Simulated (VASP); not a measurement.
# Nd2Y2Cl (P-3m1) in VASP: notebook

The runs below take Nd2Y2Cl through relaxation of cell and atoms, relaxation of shape and atoms at fixed volume, with PBE.

Program: VASP 6.6.1. These are calculated values, not measurements. Logs are shortened: lines on timing, memory, paths and dates and some standing lists are left out, and cuts for length are marked.

## Step 1: The cell of the first run

Symmetry: P-3m1, No. 164, trigonal system. The conventional cell has a = 3.725 Å, b = 3.725 Å, c = 12.984 Å, α = 90.00°, β = 90.00°, γ = 120.00°. Within 4.1 Å of Nd (site symmetry 3m) lie 3 Cl at 3.11 Å and 3 Y at 3.55 Å and 6 Nd at 3.72 Å. Within 4.7 Å of Y (site symmetry 3m) lie 9 Y at 3.55 to 3.72 Å and 3 Nd at 3.55 Å. Cl (site symmetry -3m) has 6 Nd at 3.11 Å and 6 Cl at 3.72 Å within 4.1 Å.

The cell was generated, and may not be a known phase.

## Step 2: Relaxation of cell and atoms, PBE

Contents of INCAR:

```
ALGO = Normal
EDIFF = 1E-7
EDIFFG = -0.01
ENCUT = 500
GGA = PE
GGA_COMPAT = F
IBRION = 2
ISIF = 3
ISMEAR = 0
LASPH = T
LCHARG = F
LMAXMIX = 6
LREAL = F
LWAVE = F
NELM = 200
NELMIN = 4
NSW = 100
PREC = Accurate
SIGMA = 0.1
```

Contents of KPOINTS:

```
k-points
0
Gamma
  12 12 4
```

Contents of POSCAR:

```
Nd2Y2Cl
1.0
    3.7246458512      0.0000000000      0.0000000000
   -1.8623229256      3.2256379273      0.0000000000
    0.0000000000      0.0000000000     12.9835326595
Nd Y Cl
2 2 1
Direct
    0.3333333333      0.6666666667      0.8269223756
    0.6666666667      0.3333333333      0.1730776244
    0.3333333333      0.6666666667      0.3910479627
    0.6666666667      0.3333333333      0.6089520373
    0.0000000000      0.0000000000      0.0000000000
```

Potentials or basis: VASP PAW PBE potentials, release 64 (Nd_3, Y_sv, Cl), 4f in core.

Command:

```sh
$ cat potpaw_PBE.64/Nd_3/POTCAR potpaw_PBE.64/Y_sv/POTCAR potpaw_PBE.64/Cl/POTCAR > POTCAR
$ mpirun -np 1 vasp_std > vasp.out
```

OUTCAR:

```text
EDIFF = 1E-7
   EDIFFG = -0.01
   ENCUT = 500
   GGA = PE
   IBRION = 2
   ISIF = 3
   ISMEAR = 0
   LASPH = T
   LREAL = F
   NELM = 200
   NELMIN = 4
   NSW = 100
   PREC = Accurate

 ion  position               nearest neighbor table
   1  0.333  0.667  0.827-   5 3.11   5 3.11   5 3.11   4 3.55   4 3.55   4 3.55
   2  0.667  0.333  0.173-   5 3.11   5 3.11   5 3.11   3 3.55   3 3.55   3 3.55
   3  0.333  0.667  0.391-   4 3.55   4 3.55   4 3.55   2 3.55   2 3.55   2 3.55
   4  0.667  0.333  0.609-   3 3.55   3 3.55   3 3.55   1 3.55   1 3.55   1 3.55
   5  0.000  0.000  0.000-   1 3.11   2 3.11   2 3.11   1 3.11   2 3.11   1 3.11

  LATTYP: Found a hexagonal cell.
 ALAT       =     3.7246458512
 C/A-ratio  =     3.4858435347

  Lattice vectors:

 A1 = (   3.7246458512,   0.0000000000,   0.0000000000)
 A2 = (  -1.8623229256,   3.2256379273,   0.0000000000)
 A3 = (   0.0000000000,   0.0000000000,  12.9835326595)

Analysis of symmetry for initial positions (statically):
=====================================================================
 Subroutine PRICEL returns:
 Original cell was already a primitive cell.

 Routine SETGRP: Setting up the symmetry group for a
 hexagonal supercell.

 Subroutine GETGRP returns: Found 12 space group operations
 (whereof 12 operations were pure point group operations)
 out of a pool of 24 trial point group operations.

The static configuration has the point symmetry D_3d.

Analysis of symmetry for dynamics (positions and initial velocities):
=====================================================================
 Subroutine PRICEL returns:
 Original cell was already a primitive cell.

 Routine SETGRP: Setting up the symmetry group for a
 hexagonal supercell.

 Subroutine GETGRP returns: Found 12 space group operations
 (whereof 12 operations were pure point group operations)
 out of a pool of 24 trial point group operations.

The dynamic configuration has the point symmetry D_3d.

 Subroutine INISYM returns: Found 12 space group operations
 (whereof 12 operations are pure point group operations),
 and found     1 'primitive' translations

----------------------------------------------------------------------------------------

                                     Primitive cell

  volume of cell :     155.9888

  direct lattice vectors                    reciprocal lattice vectors
     3.724645851  0.000000000  0.000000000     0.268481901  0.155008098  0.000000000
    -1.862322926  3.225637927  0.000000000     0.000000000  0.310016196  0.000000000
     0.000000000  0.000000000 12.983532659     0.000000000  0.000000000  0.077020640

  length of vectors
     3.724645851  3.724645851 12.983532659     0.310016196  0.310016196  0.077020640

  position of ions in fractional coordinates (direct lattice)
     0.333333333  0.666666667  0.826922376
     0.666666667  0.333333333  0.173077624
     0.333333333  0.666666667  0.391047963
     0.666666667  0.333333333  0.608952037
     0.000000000  0.000000000  0.000000000

  ion indices of the primitive-cell ions
   primitive index   ion index
                 1           1
                 2           2
                 3           3
                 4           4
                 5           5

----------------------------------------------------------------------------------------

 KPOINTS: k-points

Automatic generation of k-mesh.
 Grid dimensions read from file:
 generate k-points for:   12   12    4

 Generating k-lattice:

  Cartesian coordinates                     Fractional coordinates (reciprocal lattice)
     0.022373492  0.012917342  0.000000000     0.083333333  0.000000000  0.000000000
     0.000000000  0.025834683  0.000000000     0.000000000  0.083333333  0.000000000
     0.000000000  0.000000000  0.019255160     0.000000000  0.000000000  0.250000000

  Length of vectors
     0.025834683  0.025834683  0.019255160

  Shift w.r.t. Gamma in fractional coordinates (k-lattice)
     0.000000000  0.000000000  0.000000000

 Subroutine IBZKPT returns following result:
 ===========================================

 Found     69 irreducible k-points:

 Following reciprocal coordinates:
            Coordinates               Weight
  0.000000  0.000000  0.000000      1.000000
  0.083333  0.000000  0.000000      6.000000
  0.166667  0.000000  0.000000      6.000000
  0.250000  0.000000  0.000000      6.000000
  0.333333 -0.000000  0.000000      6.000000
  0.416667  0.000000  0.000000      6.000000
[... 16 lines left out ...]
  0.166667  0.000000  0.250000      6.000000
  0.000000  0.166667  0.250000      6.000000
 [... further k-points ...]
   k-points           NKPTS =     69   k-points in BZ     NKDIM =     69   number of bands    NBANDS=     30
   number of dos      NEDOS =    301   number of ions     NIONS =      5
   total plane-waves  NPLWV =  75264
   dimension x,y,z NGX =    28 NGY =   28 NGZ =   96
   dimension x,y,z NGXF=    56 NGYF=   56 NGZF=  192
   ions per type =               2   2   1
   NGX,Y,Z   is equivalent  to a cutoff of  12.50, 12.50, 12.29 a.u.
   NGXF,Y,Z  is equivalent  to a cutoff of  25.00, 25.00, 24.58 a.u.
 SYSTEM =  unknown system
   PREC   = accura    normal or accurate (medium, high low for compatibility)
   ISTART =      0    job   : 0-new  1-cont  2-samecut
   ICHARG =      2    charge: 1-file 2-atom 10-const
   ISPIN  =      1    spin polarized calculation?
   LNONCOLLINEAR =      F non collinear calculations
   LSORBIT =      F    spin-orbit coupling
   LASPH  =      T    aspherical Exc in radial PAW
   ENCUT  =  500.0 eV  36.75 Ry    6.06 a.u.   6.79  6.79 23.67*2*pi/ulx,y,z
   NELM   =    200;   NELMIN=  4; NELMDL= -5     # of ELM steps
   EDIFF  = 0.1E-06   stopping-criterion for ELM
   LREAL  =      F    real-space projection
   EDIFFG = -.1E-01   stopping-criterion for IOM
   NSW    =    100    number of steps for IOM
   IBRION =      2    ionic relax: 0-MD 1-quasi-New 2-CG
   NFREE  =      1    steps in history (QN), initial steepest desc. (CG)
   ISIF   =      3    stress and relaxation
   ISYM   =      2    0-nonsym 1-usesym 2-fastsym
   POTIM  = 0.5000    time-step for ionic-motion
   TEBEG  =    0.0;   TEEND  =   0.0 temperature during run
   PSTRESS=    0.0 pullay stress
   NELECT =      51.0000    total number of electrons
   NUPDOWN=      -1.0000    fix difference up-down
   EMIN   =  10.00;   EMAX   =-10.00  energy-range for DOS
   EFERMI =   0.00;   METHOD = LEGACY
   ISMEAR =     0;   SIGMA  =   0.10  broadening in eV -4-tet -1-fermi 0-gaus
   EFERMI_NEDOS =   21; number of points for ismear=-14 and -15
   IALGO  =     38    algorithm
   IMIX   =      4    mixing-type and parameters
     AMIX     =   0.40;   BMIX     =  1.00
     AMIX_MAG =   1.60;   BMIX_MAG =  1.00
  volume/ion in A,a.u.               =      31.20       210.53
  Fermi-wavevector in a.u.,A,eV,Ry     =   1.127804  2.131241 17.305828  1.271942
  Thomas-Fermi vector in A             =   2.264492
   LORBIT       =      0    0 simple, 1 ext, 2 COOP (PROOUT), +10 PAW based schemes
   GGA     = PE    functional components
   LHFCALC =     F    Hartree Fock is set to
   AEXX    =    0.0000 exact exchange contribution
   IVDW    =     0    specifies the selected vdW correction
   LEPSILON=     F    determine dielectric tensor
   LRPA    =     F    only Hartree local field effects (RPA)
 conjugate gradient relaxation of ions
 non-spin polarized calculation
 Gauss-broadening in eV      SIGMA  =   0.10
  energy-cutoff  :      500.00
  volume of cell :      155.99
 maximum number of plane-waves:      3993
   NGX = 13   NGY = 13   NGZ = 47

--------------------------------------- Ionic step        1  -------------------------------------------

 number of electron      50.9999997 magnetization

 Free energy of the ion-electron system (eV)
  ---------------------------------------------------
  ext. energy  EPLUGINS =         0.00000000
  ---------------------------------------------------
  free energy    TOTEN  =       -26.83955943 eV

  energy without entropy =      -26.78727267  energy(sigma->0) =      -26.81341605

------------------------ aborting loop because EDIFF is reached ----------------------------------------

  FORCE on cell =-STRESS in cart. coord.  units (eV):
  Direction    XX          YY          ZZ          XY          YZ          ZX
  --------------------------------------------------------------------------------------
  -------------------------------------------------------------------------------------
  Total       -0.1418039     -0.1418039      0.2548899      0.0000000      0.0000000     -0.0000000
  in kB       -1.4564826     -1.4564826      2.6180010      0.0000000      0.0000000     -0.0000000
  external PRESSURE =      -0.0983214 kB  Pullay stress =       0.0000000 kB
[... 102 lines left out ...]
  energy  without entropy=      -26.7888790033  energy(sigma->0) =      -26.81486881

--------------------------------------- Ionic step        4  -------------------------------------------

 number of electron      50.9999998 magnetization

 Free energy of the ion-electron system (eV)
  ---------------------------------------------------
  ext. energy  EPLUGINS =         0.00000000
  ---------------------------------------------------
  free energy    TOTEN  =       -26.84087455 eV

  energy without entropy =      -26.78891089  energy(sigma->0) =      -26.81489272

 E-fermi :   3.8020     XC(G=0):  -9.5292

 val. band max:        3.8016287494   @ k =  -0.1667   0.5000   0.2500
 cond. band min:       3.8032354390   @ k =   0.1667   0.1667   0.0000
 fundamental gap:      0.0016066897
 Fermi energy:         3.8020204133

 k-point     1 :       0.0000    0.0000    0.0000
  band No.  band energies     occupation
      1     -38.8934      2.00000
      2     -38.8584      2.00000
      3     -34.5145      2.00000
      4     -34.5129      2.00000
      5     -19.0412      2.00000
      6     -18.7612      2.00000
[... 781 lines left out ...]
     29       5.1956      0.00000
     30       5.3182      0.00000

 [... further k-points ...]

------------------------ aborting loop because EDIFF is reached ----------------------------------------

  FORCE on cell =-STRESS in cart. coord.  units (eV):
  Direction    XX          YY          ZZ          XY          YZ          ZX
  --------------------------------------------------------------------------------------
  -------------------------------------------------------------------------------------
  Total        0.0072430      0.0072430      0.0060611      0.0000000      0.0000000     -0.0000000
  in kB        0.0744903      0.0744903      0.0623348      0.0000000      0.0000000     -0.0000000
  external PRESSURE =       0.0704385 kB  Pullay stress =       0.0000000 kB
[... 20 lines left out ...]
  FREE ENERGIE OF THE ION-ELECTRON SYSTEM (eV)
  ---------------------------------------------------
  free  energy   TOTEN  =       -26.8408745540 eV

  energy  without entropy=      -26.7889108851  energy(sigma->0) =      -26.81489272

 reached required accuracy - stopping structural energy minimisation
```

Wall time 8.4 min (1 thread of Intel Xeon 6975P-C (Granite Rapids), shared host); peak memory 0.49 GiB.

What came out:

```yaml
Free_energy: -26.8409 eV
Relaxed_volume: 31.16 Å³/atom
Relaxed_cell: a = 3.712 Å, b = 3.712 Å, c = 13.058 Å, α = 90.00°, β = 90.00°, γ = 120.00°
Space_group_after_relaxing_to_0.1_Å: P-3m1 (No. 164)
Energy_gained_by_relaxing: 0.3 meV/atom
Ionic_steps: 4
Pressure_after_relaxing: 0.0 GPa
Largest_force_after_relaxing: 0.007 eV/Å
Band_gap_on_the_k_mesh: zero (an odd number of electrons rules out a gap without spin polarisation)
```

Forces on the atoms (eV/Å):
```
Nd   0.000  0.000  0.003
Nd   0.000  0.000 -0.003
Y    0.000  0.000 -0.007
Y    0.000  0.000  0.007
Cl   0.000  0.000  0.000
```

Step by step:
| step | energy change (eV) | largest force (eV/Å) | pressure (GPa) | volume (Å³) |
| --- | --- | --- | --- | --- |
| 1 | 0.0000 | 0.0285 | -0.01 | 155.99 |
| 2 | -0.0009 | 0.0174 | -0.01 | 155.94 |
| 3 | -0.0013 | 0.0109 | -0.02 | 155.88 |
| 4 | -0.0013 | 0.0071 | 0.01 | 155.79 |

Final structure:
```
Nd Y Cl
1.0
     3.71162    0.00000    0.00000
    -1.85581    3.21436    0.00000
     0.00000    0.00000   13.05780
Nd Y Cl
2 2 1
Direct
  0.33333 0.66667 0.82719
  0.66667 0.33333 0.17281
  0.33333 0.66667 0.39109
  0.66667 0.33333 0.60891
  0.00000 0.00000 0.00000
```

Caveat: spin-orbit coupling is left out, which moves the levels of the heavy elements; the 4f electrons are frozen in the core, so they carry no moment and show no levels; the run has no spin polarisation. With open d or f shells a metallic result of PBE can be an artefact of self-interaction; +U or a hybrid may open a gap.

## Step 3: Relaxation of shape and atoms at fixed volume, PBE (32.06 Å³/atom)

This run uses another cell than the first one, of 32.06 Å³/atom.

Contents of INCAR:

```
SYSTEM = Nd2Y2Cl
ALGO = Normal ; EDIFF = 1E-7
EDIFFG = -0.01 ; ENCUT = 500
GGA = PE ; GGA_COMPAT = .False.
IBRION = 2 ; ISIF = 4
ISMEAR = 0 ; LASPH = .True.
LCHARG = .False. ; LMAXMIX = 6
LREAL = .False. ; LWAVE = .False.
NELM = 200 ; NELMIN = 4
NSW = 50 ; PREC = Accurate
SIGMA = 0.1
```

Contents of KPOINTS:

```
k-points
0
Gamma
  12 12 4
  0 0 0
```

Contents of POSCAR:

```
Nd2Y2Cl
1.0
    3.7469131038      0.0000000000      0.0000000000
   -1.8734565519      3.2449219336      0.0000000000
    0.0000000000      0.0000000000     13.1862803746
Nd Y Cl
2 2 1
Direct
    0.3333333333      0.6666666667      0.8272577247
    0.6666666667      0.3333333333      0.1727422753
    0.3333333333      0.6666666667      0.3906480186
    0.6666666667      0.3333333333      0.6093519814
    0.0000000000      0.0000000000      0.0000000000
```

Potentials or basis: VASP PAW PBE potentials, release 64 (Nd_3, Y_sv, Cl), 4f in core.

Command:

```sh
$ cat potpaw_PBE.64/Nd_3/POTCAR potpaw_PBE.64/Y_sv/POTCAR potpaw_PBE.64/Cl/POTCAR > POTCAR
$ mpirun -np 1 vasp_std > vasp.out
```

Wall time 8.2 min (1 thread of Intel Xeon 6975P-C (Granite Rapids), shared host); peak memory 0.51 GiB.

It converged, with:

* Free energy: -26.8263 eV
* Energy gained by relaxing: 0.0 meV/atom
* Ionic steps: 3
* Pressure after relaxing: -1.1 GPa
* Band gap on the k mesh: zero (an odd number of electrons rules out a gap without spin polarisation)

Step by step:
```tsv
step	energy change (eV)	largest force (eV/Å)	pressure (GPa)	volume (Å³)
1	0.0000	0.0056	-1.07	160.32
2	-0.0001	0.0029	-1.06	160.32
3	-0.0001	0.0019	-1.06	160.32
```

Final structure:
```
Nd Y Cl
1.0
     3.74918    0.00000    0.00000
    -1.87459    3.24689    0.00000
     0.00000    0.00000   13.17034
Nd Y Cl
2 2 1
Direct
  0.33333 0.66667 0.82723
  0.66667 0.33333 0.17277
  0.33333 0.66667 0.39063
  0.66667 0.33333 0.60937
  0.00000 0.00000 0.00000
```

Levels at points of the mesh, in eV from the Fermi level:
```csv
k point,band 21,band 22,band 23,band 24,band 25,band 26,band 27,band 28,band 29,band 30
"(0.00, 0.00, 0.00)",-4.07,-2.62,-2.20,-1.43,0.43,1.11,1.11,1.13,1.50,1.50
"(0.50, 0.00, 0.00)",-1.58,-1.58,-1.31,-0.94,-0.56,-0.12,-0.04,0.67,1.24,1.58
"(0.00, 0.00, 0.50)",-3.96,-3.00,-1.86,-1.48,0.73,0.75,1.18,1.18,1.39,1.39
"(0.50, 0.00, 0.50)",-1.66,-1.48,-1.26,-1.12,-0.30,-0.25,-0.01,0.67,1.14,1.38
```

Caveat: spin-orbit coupling is left out, which moves the levels of the heavy elements; the 4f electrons are frozen in the core, so they carry no moment and show no levels; the run has no spin polarisation. With open d or f shells a metallic result of PBE can be an artefact of self-interaction; +U or a hybrid may open a gap.

(Part 1 of 2 ends here.)

The gap in the log of VASP goes by the Fermi energy; the results here count the filled bands.